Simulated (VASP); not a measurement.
Write the native input for VASP 6.6.1 that does the following.

```
Task                   : single point
Functional             : PBE
Potentials or basis    : VASP PAW PBE potentials, release 64 (Sn_d, O)
Cutoff                 : 600 eV
k mesh                 : 6 × 6 × 8
Occupations            : gaussian, width 0.02 eV
Spin                   : no spin polarisation
Dipole correction      : no
Further INCAR settings : ALGO = Normal; EDIFF = 1e-06; NBANDS = 35
```

The structure of SnO2 lies in POSCAR:

```
SnO2
1.0
    4.8274536248      0.0000000000      0.0000000000
    0.0000000000      4.8274536248      0.0000000000
    0.0000000000      0.0000000000      3.2379290848
Sn O
2 4
Direct
    0.0000000000      0.0000000000      0.0000000000
    0.5000000000      0.5000000000      0.5000000000
    0.3065971727      0.3065971727      0.0000000000
    0.6934028273      0.6934028273      0.0000000000
    0.1934028273      0.8065971727      0.5000000000
    0.8065971727      0.1934028273      0.5000000000
```

These files were run (other wordings do the same):

INCAR

```
PREC = Accurate
ENCUT = 600
EDIFF = 1E-6
ISMEAR = 0
SIGMA = 0.02
LREAL = False
LASPH = True
NELM = 120
ALGO = Normal
ISIF = 2
LWAVE = False
LCHARG = False
GGA = PE
NBANDS = 35
GGA_COMPAT = False
```

KPOINTS

```
regular mesh
0
Gamma
  6 6 8
```

Potentials or basis: VASP PAW PBE potentials, release 64 (Sn_d, O).

Launch:

```bash
$ cat potpaw_PBE.64/Sn_d/POTCAR potpaw_PBE.64/O/POTCAR > POTCAR
$ mpirun -np 1 vasp_std > vasp.out
```

Results of the run:

```json
{"Pressure": "0.5 GPa", "Largest force": "0.019 eV/Å", "Band gap on the k mesh": "0.67 eV"}
```

Caveat: semilocal functionals underestimate gaps, and a narrow one can read as zero; spin-orbit coupling is left out, which moves the levels of the heavy elements.

Wall time 3.3 min on 1 thread of Intel(R) Xeon(R) Processor (Emerald Rapids), with other jobs on the host, peak memory 0.28 GiB.
